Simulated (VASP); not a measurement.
# MoS2 (P-3m1) in VASP: single point with r2SCAN

Aim: the single point of MoS2 with r2SCAN.

Everything below comes from runs of VASP 6.6.1. Logs are shortened: lines on timing, memory, paths and dates and some standing lists are left out, and cuts for length are marked.

### Step 1. The cell of the first run

The structure is trigonal, space group P-3m1 (No. 164). The conventional cell has a = 3.227 Å, b = 3.227 Å, c = 6.312 Å, α = 90.00°, β = 90.00°, γ = 120.00°. Within 3.3 Å of Mo (site symmetry -3m) lie 6 S at 2.42 Å and 6 Mo at 3.23 Å. S (site symmetry 3m) has 3 Mo at 2.42 Å and 6 S at 3.23 Å within 3.3 Å.

### Step 2. Single point, r2SCAN

The input, POSCAR:

```
MoS2
1.0
    3.2274645600      0.0000000000      0.0000000000
   -1.6137322800      2.7950663000      0.0000000000
    0.0000000000      0.0000000000      6.3124734200
Mo S
1 2
Direct
    0.0000000000      0.0000000000      0.5000000000
    0.3333333333      0.6666666667      0.2553193200
    0.6666666667      0.3333333333      0.7446806800
```

The input, INCAR.step1:

```
SYSTEM = MoS2
PREC = Accurate ; ENCUT = 550
ISMEAR = -1 ; SIGMA = 0.05
LREAL = .False. ; LASPH = .True.
NELM = 120 ; NBANDS = 20
GGA = PE ; ALGO = Normal
EDIFF = 1E-5 ; LWAVE = .True.
LCHARG = .False. ; GGA_COMPAT = .False.
```

The input, INCAR.step2:

```
SYSTEM = MoS2
PREC = Accurate ; ENCUT = 550
EDIFF = 1E-6 ; ISMEAR = -1
SIGMA = 0.05 ; LREAL = .False.
LASPH = .True. ; NELM = 120
ALGO = Normal ; ISIF = 2
LWAVE = .False. ; LCHARG = .False.
METAGGA = R2SCAN ; LMIXTAU = .True.
NBANDS = 20 ; ISTART = 1
GGA_COMPAT = .False.
```

The input, KPOINTS:

```
regular mesh
0
Gamma
  8 8 4
  0 0 0
```

Potentials or basis: VASP PAW PBE potentials, release 64 (Mo_sv, S).

Run with:

```bash
> cat potpaw_PBE.64/Mo_sv/POTCAR potpaw_PBE.64/S/POTCAR > POTCAR
> cp INCAR.step1 INCAR
> mpirun -np 1 vasp_std > vasp.out
> cp INCAR.step2 INCAR
> mpirun -np 1 vasp_std > vasp.out
```

OUTCAR:

```text
SYSTEM = MoS2
   PREC = Accurate
   ENCUT = 550
   EDIFF = 1E-6
   ISMEAR = -1
   LREAL = .False.
   LASPH = .True.
   NELM = 120
   ISIF = 2
   METAGGA = R2SCAN
   ISTART = 1

 ion  position               nearest neighbor table
   1  0.000  0.000  0.500-   2 2.42   3 2.42   3 2.42   2 2.42   3 2.42   2 2.42
   2  0.333  0.667  0.255-   1 2.42   1 2.42   1 2.42
   3  0.667  0.333  0.745-   1 2.42   1 2.42   1 2.42

  LATTYP: Found a hexagonal cell.
 ALAT       =     3.2274645600
 C/A-ratio  =     1.9558614208

  Lattice vectors:

 A1 = (   3.2274645600,   0.0000000000,   0.0000000000)
 A2 = (  -1.6137322800,   2.7950663000,   0.0000000000)
 A3 = (   0.0000000000,   0.0000000000,   6.3124734200)

Analysis of symmetry for initial positions (statically):
=====================================================================
 Subroutine PRICEL returns:
 Original cell was already a primitive cell.

 Routine SETGRP: Setting up the symmetry group for a
 hexagonal supercell.

 Subroutine GETGRP returns: Found 12 space group operations
 (whereof 12 operations were pure point group operations)
 out of a pool of 24 trial point group operations.

The static configuration has the point symmetry D_3d.

Analysis of symmetry for dynamics (positions and initial velocities):
=====================================================================
 Subroutine PRICEL returns:
 Original cell was already a primitive cell.

 Routine SETGRP: Setting up the symmetry group for a
 hexagonal supercell.

 Subroutine GETGRP returns: Found 12 space group operations
 (whereof 12 operations were pure point group operations)
 out of a pool of 24 trial point group operations.

The dynamic configuration has the point symmetry D_3d.

 Subroutine INISYM returns: Found 12 space group operations
 (whereof 12 operations are pure point group operations),
 and found     1 'primitive' translations

----------------------------------------------------------------------------------------

                                     Primitive cell

  volume of cell :      56.9447

  direct lattice vectors                    reciprocal lattice vectors
     3.227464560  0.000000000  0.000000000     0.309840738  0.178886633  0.000000000
    -1.613732280  2.795066300  0.000000000     0.000000000  0.357773266  0.000000000
     0.000000000  0.000000000  6.312473420     0.000000000  0.000000000  0.158416509

  length of vectors
     3.227464560  3.227464561  6.312473420     0.357773267  0.357773266  0.158416509

  position of ions in fractional coordinates (direct lattice)
     0.000000000  0.000000000  0.500000000
     0.333333333  0.666666667  0.255319320
     0.666666667  0.333333333  0.744680680

  ion indices of the primitive-cell ions
   primitive index   ion index
                 1           1
                 2           2
                 3           3

----------------------------------------------------------------------------------------

 KPOINTS: regular mesh

Automatic generation of k-mesh.
 Grid dimensions read from file:
 generate k-points for:    8    8    4

 Generating k-lattice:

  Cartesian coordinates                     Fractional coordinates (reciprocal lattice)
     0.038730092  0.022360829  0.000000000     0.125000000  0.000000000  0.000000000
     0.000000000  0.044721658  0.000000000     0.000000000  0.125000000  0.000000000
     0.000000000  0.000000000  0.039604127     0.000000000  0.000000000  0.250000000

  Length of vectors
     0.044721658  0.044721658  0.039604127

  Shift w.r.t. Gamma in fractional coordinates (k-lattice)
     0.000000000  0.000000000  0.000000000

 Subroutine IBZKPT returns following result:
 ===========================================

 Found     35 irreducible k-points:

 Following reciprocal coordinates:
            Coordinates               Weight
  0.000000  0.000000  0.000000      1.000000
  0.125000  0.000000  0.000000      6.000000
  0.250000  0.000000  0.000000      6.000000
  0.375000 -0.000000  0.000000      6.000000
  0.500000  0.000000  0.000000      3.000000
  0.125000  0.125000  0.000000      6.000000
[... 16 lines left out ...]
 -0.125000  0.500000  0.250000     12.000000
  0.250000  0.250000  0.250000     12.000000
 [... further k-points ...]
   k-points           NKPTS =     35   k-points in BZ     NKDIM =     35   number of bands    NBANDS=     20
   number of dos      NEDOS =    301   number of ions     NIONS =      3
   total plane-waves  NPLWV =  37632
   dimension x,y,z NGX =    28 NGY =   28 NGZ =   48
   dimension x,y,z NGXF=    56 NGYF=   56 NGZF=   96
   ions per type =               1   2
   NGX,Y,Z   is equivalent  to a cutoff of  14.42, 14.42, 12.64 a.u.
   NGXF,Y,Z  is equivalent  to a cutoff of  28.85, 28.85, 25.28 a.u.
 SYSTEM =  MoS2
   PREC   = accura    normal or accurate (medium, high low for compatibility)
   ISTART =      1    job   : 0-new  1-cont  2-samecut
   ICHARG =      0    charge: 1-file 2-atom 10-const
   ISPIN  =      1    spin polarized calculation?
   LNONCOLLINEAR =      F non collinear calculations
   LSORBIT =      F    spin-orbit coupling
   LASPH  =      T    aspherical Exc in radial PAW
   ENCUT  =  550.0 eV  40.42 Ry    6.36 a.u.   6.17  6.17 12.07*2*pi/ulx,y,z
   NELM   =    120;   NELMIN=  2; NELMDL=  0     # of ELM steps
   EDIFF  = 0.1E-05   stopping-criterion for ELM
   LREAL  =      F    real-space projection
   EDIFFG = 0.1E-04   stopping-criterion for IOM
   NSW    =      0    number of steps for IOM
   IBRION =     -1    ionic relax: 0-MD 1-quasi-New 2-CG
   NFREE  =      0    steps in history (QN), initial steepest desc. (CG)
   ISIF   =      2    stress and relaxation
   ISYM   =      2    0-nonsym 1-usesym 2-fastsym
   POTIM  = 0.5000    time-step for ionic-motion
   TEBEG  =    0.0;   TEEND  =   0.0 temperature during run
   PSTRESS=    0.0 pullay stress
   NELECT =      26.0000    total number of electrons
   NUPDOWN=      -1.0000    fix difference up-down
   EMIN   =  10.00;   EMAX   =-10.00  energy-range for DOS
   EFERMI =   0.00;   METHOD = LEGACY
   ISMEAR =    -1;   SIGMA  =   0.05  broadening in eV -4-tet -1-fermi 0-gaus
   EFERMI_NEDOS =   21; number of points for ismear=-14 and -15
   IALGO  =     38    algorithm
   IMIX   =      4    mixing-type and parameters
     AMIX     =   0.40;   BMIX     =  1.00
     AMIX_MAG =   1.60;   BMIX_MAG =  1.00
  volume/ion in A,a.u.               =      18.98       128.09
  Fermi-wavevector in a.u.,A,eV,Ry     =   1.260612  2.382212 21.621610  1.589144
  Thomas-Fermi vector in A             =   2.394113
   LORBIT       =      0    0 simple, 1 ext, 2 COOP (PROOUT), +10 PAW based schemes
   METAGGA = R2SCAN    functional components
   LHFCALC =     F    Hartree Fock is set to
   AEXX    =    0.0000 exact exchange contribution
   IVDW    =     0    specifies the selected vdW correction
   LEPSILON=     F    determine dielectric tensor
   LRPA    =     F    only Hartree local field effects (RPA)
 non-spin polarized calculation
  energy-cutoff  :      550.00
  volume of cell :       56.94
 maximum number of plane-waves:      1686
 NGX is ok and might be reduce to    28

 number of electron      25.9999998 magnetization

 Free energy of the ion-electron system (eV)
  ---------------------------------------------------
  ext. energy  EPLUGINS =         0.00000000
  ---------------------------------------------------
  free energy    TOTEN  =       -44.15157159 eV

  energy without entropy =      -44.13936598  energy(sigma->0) =      -44.14546878

 E-fermi :   6.8639     XC(G=0): -11.1002

 val. band max:        6.8472145895   @ k =   0.3750   0.2500   0.2500
 cond. band min:       6.8688574039   @ k =   0.1250   0.0000   0.0000
 fundamental gap:      0.0216428144
 Fermi energy:         6.8639294541

 k-point     1 :       0.0000    0.0000    0.0000
  band No.  band energies     occupation
      1     -56.9549      2.00000
      2     -30.2558      2.00000
      3     -30.2273      2.00000
      4     -30.2273      2.00000
      5      -8.7329      2.00000
      6      -7.2274      2.00000
[... 12 lines left out ...]
     19      13.7105      0.00000
     20      16.8992      0.00000

 k-point     2 :       0.1250    0.0000    0.0000
  band No.  band energies     occupation
      1     -56.9499      2.00000
      2     -30.2790      2.00000
      3     -30.2453      2.00000
      4     -30.2391      2.00000
      5      -8.4915      2.00000
      6      -7.1803      2.00000
[... 12 lines left out ...]
     19      14.5040      0.00000
     20      16.4286      0.00000

 k-point     3 :       0.2500    0.0000    0.0000
  band No.  band energies     occupation
      1     -56.9377      2.00000
      2     -30.4019      2.00000
      3     -30.2676      2.00000
      4     -30.2198      2.00000
      5      -7.8567      2.00000
      6      -7.0507      2.00000
[... 12 lines left out ...]
     19      15.0095      0.00000
     20      15.6164      0.00000

 k-point     4 :       0.3750   -0.0000    0.0000
  band No.  band energies     occupation
      1     -56.9255      2.00000
      2     -30.5225      2.00000
      3     -30.2958      2.00000
      4     -30.1942      2.00000
      5      -7.2421      2.00000
      6      -6.7434      2.00000
[... 12 lines left out ...]
     19      14.1394      0.00000
     20      15.1706      0.00000

 k-point     5 :       0.5000    0.0000    0.0000
  band No.  band energies     occupation
      1     -56.9205      2.00000
      2     -30.5718      2.00000
      3     -30.3075      2.00000
      4     -30.1835      2.00000
      5      -7.1103      2.00000
      6      -6.4072      2.00000
[... 12 lines left out ...]
     19      14.1773      0.00000
     20      15.6798      0.00000
[... 353 lines left out ...]
      6      -7.0401      2.00000
[... 12 lines left out ...]
     19      15.1929      0.00000
     20      15.8246      0.00000

 k-point    22 :       0.3750    0.1250    0.2500
  band No.  band energies     occupation
      1     -56.9205      2.00000
      2     -30.5446      2.00000
      3     -30.3357      2.00000
      4     -30.1836      2.00000
      5      -7.0699      2.00000
      6      -6.4575      2.00000
[... 12 lines left out ...]
     19      14.2907      0.00000
     20      15.5939      0.00000

 k-point    23 :      -0.1250    0.5000    0.2500
  band No.  band energies     occupation
      1     -56.9205      2.00000
      2     -30.5446      2.00000
      3     -30.3357      2.00000
      4     -30.1836      2.00000
      5      -7.0208      2.00000
      6      -6.5228      2.00000
[... 12 lines left out ...]
     19      14.3394      0.00000
     20      15.6574      0.00000

 k-point    24 :       0.2500    0.2500    0.2500
  band No.  band energies     occupation
      1     -56.9205      2.00000
      2     -30.5066      2.00000
      3     -30.3747      2.00000
      4     -30.1837      2.00000
      5      -6.8587      2.00000
      6      -6.7063      2.00000
[... 12 lines left out ...]
     19      14.6341      0.00000
     20      16.1313      0.00000

 [... further k-points ...]

------------------------ aborting loop because EDIFF is reached ----------------------------------------

  FORCE on cell =-STRESS in cart. coord.  units (eV):
  Direction    XX          YY          ZZ          XY          YZ          ZX
  --------------------------------------------------------------------------------------
  -------------------------------------------------------------------------------------
  Total        0.0113668      0.0113668      0.0607648     -0.0000000      0.0000000      0.0000000
  in kB        0.3198117      0.3198117      1.7096581     -0.0000000      0.0000000      0.0000000
  external PRESSURE =       0.7830939 kB  Pullay stress =       0.0000000 kB

 VOLUME and BASIS-vectors are now :
 -----------------------------------------------------------------------------
  energy-cutoff  :      550.00
  volume of cell :       56.94
      direct lattice vectors                 reciprocal lattice vectors
     3.227464560  0.000000000  0.000000000     0.309840738  0.178886633  0.000000000
    -1.613732280  2.795066300  0.000000000     0.000000000  0.357773266  0.000000000
     0.000000000  0.000000000  6.312473420     0.000000000  0.000000000  0.158416509

 POSITION                                       TOTAL-FORCE (eV/Angst)
 -----------------------------------------------------------------------------------
      0.00000      0.00000      3.15624         0.000000      0.000000      0.000000
     -0.00000      1.86338      1.61170         0.000000      0.000000     -0.072797
      1.61373      0.93169      4.70078        -0.000000     -0.000000      0.072797
 -----------------------------------------------------------------------------------
    total drift:                               -0.000000     -0.000000     -0.000000

  FREE ENERGIE OF THE ION-ELECTRON SYSTEM (eV)
  ---------------------------------------------------
  free  energy   TOTEN  =       -44.1515715882 eV

  energy  without entropy=      -44.1393659785  energy(sigma->0) =      -44.14546878
```

Run time: 3.2 min. Hardware: 1 thread of Intel Xeon (Emerald Rapids), shared host; peak memory 0.21 GiB.

Results:

```yaml
Free_energy: -44.1516 eV
Pressure: 0.1 GPa
Largest_force: 0.073 eV/Å
Band_gap_on_the_k_mesh: zero (bands 13 and 14 overlap by 0.70 eV)
```

Forces in eV/Å, atoms in the order of the input:
```
Mo   0.000  0.000  0.000
S    0.000  0.000 -0.073
S    0.000  0.000  0.073
```

Stress tensor (GPa, compression positive):
```
0.03 0.00 0.00
0.00 0.03 0.00
0.00 0.00 0.17
```

Levels at points of the mesh, in eV from the Fermi level:
| k point | band 10 | band 11 | band 12 | band 13 | band 14 | band 15 | band 16 | band 17 |
| --- | --- | --- | --- | --- | --- | --- | --- | --- |
| (0.00, 0.00, 0.00) | -2.05 | -1.10 | -1.02 | -1.02 | -0.46 | -0.46 | 3.31 | 3.31 |
| (0.50, 0.00, 0.00) | -4.39 | -3.44 | -1.97 | -1.81 | 0.97 | 1.79 | 3.76 | 4.02 |
| (0.00, 0.00, 0.50) | -3.83 | -1.02 | -1.02 | -0.53 | -0.53 | -0.10 | 3.48 | 3.48 |
| (0.50, 0.00, 0.50) | -4.44 | -2.64 | -2.18 | -1.81 | 0.97 | 1.81 | 3.42 | 4.93 |

Caveat: the PAW data sets were made with another functional, which shifts forces and pressure a little.

The gap in the log of VASP goes by the Fermi energy; the results here count the filled bands.